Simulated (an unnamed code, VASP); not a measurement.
# One calculation of CoO, two programs

```
Co O
1.0
     1.50547    0.86918    2.43993
    -1.50547    0.86918    2.43993
     0.00000   -1.73837    2.43993
Co O
1 1
Direct
  0.00000 0.00000 0.00000
  0.50000 0.50000 0.50000
```

Alike in both runs: task single point; functional PBE; k mesh 12 × 12 × 12; occupations fermi-dirac, width 0.05 eV; collinear spin; Hubbard terms Co d U = 3.32 eV.

|  | VASP | unnamed code |
| --- | --- | --- |
| version | VASP 6.6.1 | unnamed code |
| potentials or method | VASP PAW PBE potentials, release 64 (Co, O) | scalar-relativistic, plane waves, PAW |
| plane-wave cutoff (eV) | 520 | 420 |
| valence electrons in the cell | 15 | 23 |

The unnamed code gave:

| Property | Result |
| --- | --- |
| pressure (GPa) | 10.5 |
| traceless stress, the component that is largest in VASP (GPa) | 1.12 |
| net moment per atom (μB) | 1.50 |
| size of the moment on the site where the two differ most (μB) | 2.60 |

Which values does VASP return?

Pressure (GPa): 1.8; traceless stress, the component that is largest in VASP (GPa): -0.84; net moment per atom (μB): 1.50; size of the moment on the site where the two differ most (μB): 2.73.

Site moments also hang on the region over which each program counts them. The programs project onto different local orbitals, so the same U acts differently, and such runs can settle in different states. VASP's potentials hold 15 valence electrons a cell and the unnamed code's 23, so a difference there can come from the potentials and not from the codes. The unnamed code's warnings: reached outside group, stability check not made.
